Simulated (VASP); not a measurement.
# AgI (F-43m) in VASP: notebook, part 2 of 2

VASP 6.6.1.

## (3) Elastic constants, PBEsol

This run uses another cell than the first one, of 28.03 Å³/atom.

INCAR reads:

```
ALGO     = Normal         # electronic algorithm
EDIFF    = 1E-8           # SCF threshold, eV
ENCUT    = 500            # plane-wave cutoff, eV
GGA      = PS             # functional
GGA_COMPAT= F            
IBRION   = 6              # ionic algorithm
ISIF     = 3              # what is computed and relaxed
ISMEAR   = 0              # smearing method
LASPH    = T              # aspherical terms in the spheres
LCHARG   = F              # write CHGCAR
LREAL    = F              # projectors in reciprocal space
LWAVE    = F              # write WAVECAR
NBANDS   = 16             # bands
NELM     = 120            # most SCF steps
NFREE    = 2            
NSW      = 1              # ionic steps
POTIM    = 0.015          # step
PREC     = Accurate       # precision mode
SIGMA    = 0.01           # smearing width, eV
```

KPOINTS reads:

```
k-points
0
Gamma
  8 8 8
```

POSCAR reads:

```
AgI
1.0
    0.0000000000      3.0377229008      3.0377229008
    3.0377229008      0.0000000000      3.0377229008
    3.0377229008      3.0377229008      0.0000000000
Ag I
1 1
Direct
    0.0000000000      0.0000000000      0.0000000000
    0.7500000000      0.7500000000      0.7500000000
```

Potentials or basis: VASP PAW PBE potentials, release 64 (Ag, I).

On the command line:

```
$ cat potpaw_PBE.64/Ag/POTCAR potpaw_PBE.64/I/POTCAR > POTCAR
$ mpirun -np 1 vasp_std > vasp.out
```

OUTCAR:

```text
EDIFF = 1E-8
   ENCUT = 500
   GGA = PS
   IBRION = 6
   ISIF = 3
   ISMEAR = 0
   LASPH = T
   LREAL = F
   NELM = 120
   NFREE = 2
   NSW = 1
   POTIM = 0.015
   PREC = Accurate

 ion  position               nearest neighbor table
   1  0.000  0.000  0.000-   2 2.63   2 2.63   2 2.63   2 2.63
   2  0.750  0.750  0.750-   1 2.63   1 2.63   1 2.63   1 2.63

  LATTYP: Found a face centered cubic cell.
 ALAT       =     6.0754458016

  Lattice vectors:

 A1 = (   0.0000000000,   3.0377229008,   3.0377229008)
 A2 = (   3.0377229008,   0.0000000000,   3.0377229008)
 A3 = (   3.0377229008,   3.0377229008,   0.0000000000)

Analysis of symmetry for initial positions (statically):
=====================================================================
 Subroutine PRICEL returns:
 Original cell was already a primitive cell.

 Routine SETGRP: Setting up the symmetry group for a
 face centered cubic supercell.

 Subroutine GETGRP returns: Found 24 space group operations
 (whereof 24 operations were pure point group operations)
 out of a pool of 48 trial point group operations.

The static configuration has the point symmetry T_d .

Analysis of symmetry for dynamics (positions and initial velocities):
=====================================================================
 Subroutine PRICEL returns:
 Original cell was already a primitive cell.

 Routine SETGRP: Setting up the symmetry group for a
 face centered cubic supercell.

 Subroutine GETGRP returns: Found 24 space group operations
 (whereof 24 operations were pure point group operations)
 out of a pool of 48 trial point group operations.

The dynamic configuration has the point symmetry T_d .

 Subroutine INISYM returns: Found 24 space group operations
 (whereof 24 operations are pure point group operations),
 and found     1 'primitive' translations

----------------------------------------------------------------------------------------

                                     Primitive cell

  volume of cell :      56.0628

  direct lattice vectors                    reciprocal lattice vectors
     0.000000000  3.037722901  3.037722901    -0.164596975  0.164596975  0.164596975
     3.037722901  0.000000000  3.037722901     0.164596975 -0.164596975  0.164596975
     3.037722901  3.037722901  0.000000000     0.164596975  0.164596975 -0.164596975

  length of vectors
     4.295988925  4.295988925  4.295988925     0.285090323  0.285090323  0.285090323

  position of ions in fractional coordinates (direct lattice)
     0.000000000  0.000000000  0.000000000
     0.750000000  0.750000000  0.750000000

  ion indices of the primitive-cell ions
   primitive index   ion index
                 1           1
                 2           2

[... 225 lines left out ...]

[... ionic steps 4 to 14 ...]

--------------------------------------- Ionic step       15  -------------------------------------------

 number of electron      18.0000000 magnetization

------------------------ aborting loop because EDIFF is reached ----------------------------------------
[... 67 lines left out ...]
--------------------------------------- Ionic step       17  -------------------------------------------

 number of electron      17.9999999 magnetization

 Free energy of the ion-electron system (eV)
  ---------------------------------------------------
  ext. energy  EPLUGINS =         0.00000000
  ---------------------------------------------------
  free energy    TOTEN  =        -5.17292791 eV

  energy without entropy =       -5.17292791  energy(sigma->0) =       -5.17292791

 E-fermi :   5.6207     XC(G=0):  -9.5991

 val. band max:        5.5304936983   @ k =   0.0000   0.0000   0.0000
 cond. band min:       6.7252579077   @ k =   0.0000   0.0000   0.0000
 fundamental gap:      1.1947642094
 Fermi energy:         5.6206892995

 k-point     1 :       0.0000    0.0000    0.0000
  band No.  band energies     occupation
      1      -8.6305      2.00000
      2      -0.1516      2.00000
      3      -0.1291      2.00000
      4      -0.1059      2.00000
      5       1.3537      2.00000
      6       1.3541      2.00000
[... 433 lines left out ...]
      3       0.0668      2.00000
      4       0.3194      2.00000
      5       1.3022      2.00000
      6       1.4142      2.00000
[... 8 lines left out ...]
     15      16.1779      0.00000
     16      17.1330      0.00000

 [... further k-points ...]
[... 5 lines left out ...]
  --------------------------------------------------------------------------------------
  -------------------------------------------------------------------------------------
  Total        3.4626767      3.4657616      3.4657616      0.0000000     -0.1689795      0.0000000
  in kB       98.9573533     99.0455137     99.0455137      0.0000000     -4.8291451      0.0000000
  external PRESSURE =      99.0161269 kB  Pullay stress =       0.0000000 kB
[... 17 lines left out ...]
  FREE ENERGIE OF THE ION-ELECTRON SYSTEM (eV)
  ---------------------------------------------------
  free  energy   TOTEN  =        -5.1729279090 eV

  energy  without entropy=       -5.1729279090  energy(sigma->0) =       -5.17292791

 INTERNAL STRAIN TENSORS FROM STRAINED CELLS
 ============================================

 INTERNAL STRAIN TENSOR FOR ION    1 for displacements in x,y,z  (eV/Angst):
          X           Y           Z          XY          YZ          ZX
  --------------------------------------------------------------------------------
  x    -0.00000    -0.00000     0.00000    -0.00000   -11.28547    -0.00000
  y    -0.00000    -0.00000    -0.00000     0.00000     0.00000   -11.28543
  z    -0.00000    -0.00000    -0.00000   -11.28548    -0.00000    -0.00000

 INTERNAL STRAIN TENSORS FROM DISPLACED ATOMS
 ============================================

 INTERNAL STRAIN TENSOR FOR ION    1 for displacements in x,y,z  (eV/Angst):
          X           Y           Z          XY          YZ          ZX
  --------------------------------------------------------------------------------
  x     0.00000     0.00000     0.00000     0.00000   -11.29945     0.00000
  y    -0.00000     0.00000    -0.00000     0.00000     0.00000   -11.29945
  z     0.00000     0.00000     0.00000   -11.29945     0.00000     0.00000

 INTERNAL STRAIN TENSOR FOR ION    2 for displacements in x,y,z  (eV/Angst):
          X           Y           Z          XY          YZ          ZX
  --------------------------------------------------------------------------------
  x     0.00000     0.00000     0.00000     0.00000    11.27560     0.00000
  y     0.00000     0.00000     0.00000     0.00000     0.00000    11.27560
  z     0.00000     0.00000     0.00000    11.27560     0.00000     0.00000

 Eigenvectors and eigenvalues of the dynamical matrix
 ----------------------------------------------------

   1 f  =    4.863284 THz    30.556914 2PiTHz  162.221691 cm-1    20.112917 meV
             X         Y         Z           dx          dy          dz
      0.000000  0.000000  0.000000     0.658413   -0.327099    0.000000
      4.556584  4.556584  4.556584    -0.607075    0.301594   -0.000000
[... 21 lines left out ...]
   6 f/i=    0.000199 THz     0.001248 2PiTHz    0.006625 cm-1     0.000821 meV
             X         Y         Z           dx          dy          dz
      0.000000  0.000000  0.000000    -0.270736    0.395950    0.478983
      4.556584  4.556584  4.556584    -0.293631    0.429434    0.519489

--------------------------------------------------------------------------------------------------------

 ELASTIC MODULI CONTR FROM IONIC RELAXATION (kBar)
 Direction    XX          YY          ZZ          XY          YZ          ZX
 --------------------------------------------------------------------------------
 XX          -0.0000     -0.0000     -0.0000      0.0000      0.0000     -0.0000
 YY          -0.0000     -0.0000     -0.0000      0.0000      0.0000      0.0000
 ZZ          -0.0000     -0.0000     -0.0000      0.0000      0.0000     -0.0000
 XY           0.0000      0.0000      0.0000   -645.2845      0.0000      0.0000
 YZ           0.0000      0.0000      0.0000      0.0000   -645.2845      0.0000
 ZX          -0.0000      0.0000     -0.0000      0.0000      0.0000   -645.2845
 --------------------------------------------------------------------------------

 TOTAL ELASTIC MODULI (kBar)
 Direction    XX          YY          ZZ          XY          YZ          ZX
 --------------------------------------------------------------------------------
 XX         680.3589    738.1218    738.1218     -0.0000      0.0000      0.0000
 YY         738.1218    680.3589    738.1218      0.0000     -0.0000      0.0000
 ZZ         738.1218    738.1218    680.3589      0.0000      0.0000      0.0000
 XY          -0.0000      0.0000      0.0000    -41.2117      0.0000      0.0000
 YZ           0.0000     -0.0000      0.0000      0.0000    -41.2117      0.0000
 ZX           0.0000      0.0000      0.0000      0.0000      0.0000    -41.2117
 --------------------------------------------------------------------------------
```

It took 7.8 min on 1 thread of Intel Xeon Platinum 8488C (Sapphire Rapids), shared host; peak memory 0.35 GiB.

Results:

```yaml
Elastic_constants_C11_C12_C44: 78, 84, -4 GPa
Voigt_bulk_modulus: 82 GPa
Highest_phonon_frequency_at_Γ_LO-TO_splitting_left_out: 162 cm⁻¹
```

Phonon frequencies in cm⁻¹ (negative: imaginary):
| q point | frequencies |
| --- | --- |
| (0.000, 0.000, 0.000) | 0 0 0 162 162 162 |

Elastic tensor in Voigt notation (GPa, in the Cartesian axes of the cell as first typed):
```
78 84 84  0  0  0
84 78 84  0  0  0
84 84 78  0  0  0
 0  0  0 -4  0  0
 0  0  0  0 -4  0
 0  0  0  0  0 -4
```

Clamped-ion elastic tensor (GPa):
```
78 84 84  0  0  0
84 78 84  0  0  0
84 84 78  0  0  0
 0  0  0 60  0  0
 0  0  0  0 60  0
 0  0  0  0  0 60
```

On the elastic constants: the cell is under a pressure of 9.9 GPa, the mean of the first three numbers on the first "in kB" line of OUTCAR. That line isn't among those quoted here. By convention, VASP's IBRION = 6 tables give the curvature of the energy in logarithmic strain, while the moduli and stability follow from the slopes of stress against strain. In a stressed cell the two differ by the pressure in the nine constants of the upper-left block (C11, C12, …, C33). So 9.9 GPa was added to those nine, and the others, such as C44, are unchanged. That makes C11 78 GPa in place of 68, and the Voigt bulk modulus 82 GPa in place of 72. The table in the OUTCAR excerpt is as VASP printed it.

Caveat: the cell is under stress, which shifts elastic constants; the elastic tensor has a negative eigenvalue, so either the cell is unstable as it stands or the mesh is too thin; the PAW data sets were made with another functional, which shifts forces and pressure a little; spin-orbit coupling is left out, which moves the levels of the heavy elements.

## (4) Elastic constants, PBEsol

This run uses another cell than the first one, of 29.16 Å³/atom.

INCAR reads:

```
  PREC = Accurate
  ENCUT = 500
  EDIFF = 1E-8
  ISMEAR = 0
  SIGMA = 0.01
  LREAL = False
  LASPH = True
  NELM = 120
  ALGO = Normal
  ISIF = 3
  LWAVE = False
  LCHARG = False
  GGA = PS
  NBANDS = 16
  IBRION = 6
  NFREE = 2
  POTIM = 0.015
  NSW = 1
  GGA_COMPAT = False
```

KPOINTS reads:

```
Automatic mesh
0
Gamma
  8 8 8
```

POSCAR reads:

```
AgI
1.0
    0.0000000000      3.0780188622      3.0780188622
    3.0780188622      0.0000000000      3.0780188622
    3.0780188622      3.0780188622      0.0000000000
Ag I
1 1
Direct
    0.0000000000      0.0000000000      0.0000000000
    0.7500000000      0.7500000000      0.7500000000
```

On the command line:

```
$ cat potpaw_PBE.64/Ag/POTCAR potpaw_PBE.64/I/POTCAR > POTCAR
$ mpirun -np 1 vasp_std > vasp.out
```

It took 7.8 min on 1 thread of Intel Xeon Platinum 8488C (Sapphire Rapids), shared host; peak memory 0.35 GiB.

Results (log left out):

- Elastic constants C11, C12, C44: 67, 69, 0 GPa
- Voigt bulk modulus: 68 GPa
- Highest phonon frequency at Γ, LO-TO splitting left out: 149 cm⁻¹

Phonon frequencies in cm⁻¹ (negative: imaginary):
```tsv
q point	frequencies
(0.000, 0.000, 0.000)	0 0 0 149 149 149
```

Elastic tensor in Voigt notation (GPa, in the Cartesian axes of the cell as first typed):
```
67 69 69  0  0  0
69 67 69  0  0  0
69 69 67  0  0  0
 0  0  0  0  0  0
 0  0  0  0  0  0
 0  0  0  0  0  0
```

Clamped-ion elastic tensor (GPa):
```
67 69 69  0  0  0
69 67 69  0  0  0
69 69 67  0  0  0
 0  0  0 51  0  0
 0  0  0  0 51  0
 0  0  0  0  0 51
```

On the elastic constants: here the cell is under a pressure of 6.9 GPa, so 6.9 GPa was added to the nine constants of the upper-left block (C11, C12, …, C33). That makes C11 67 GPa in place of 60, and the Voigt bulk modulus 68 GPa in place of 61.

Caveat: the cell is under stress, which shifts elastic constants; the elastic tensor has a negative eigenvalue, so either the cell is unstable as it stands or the mesh is too thin; the PAW data sets were made with another functional, which shifts forces and pressure a little; spin-orbit coupling is left out, which moves the levels of the heavy elements.
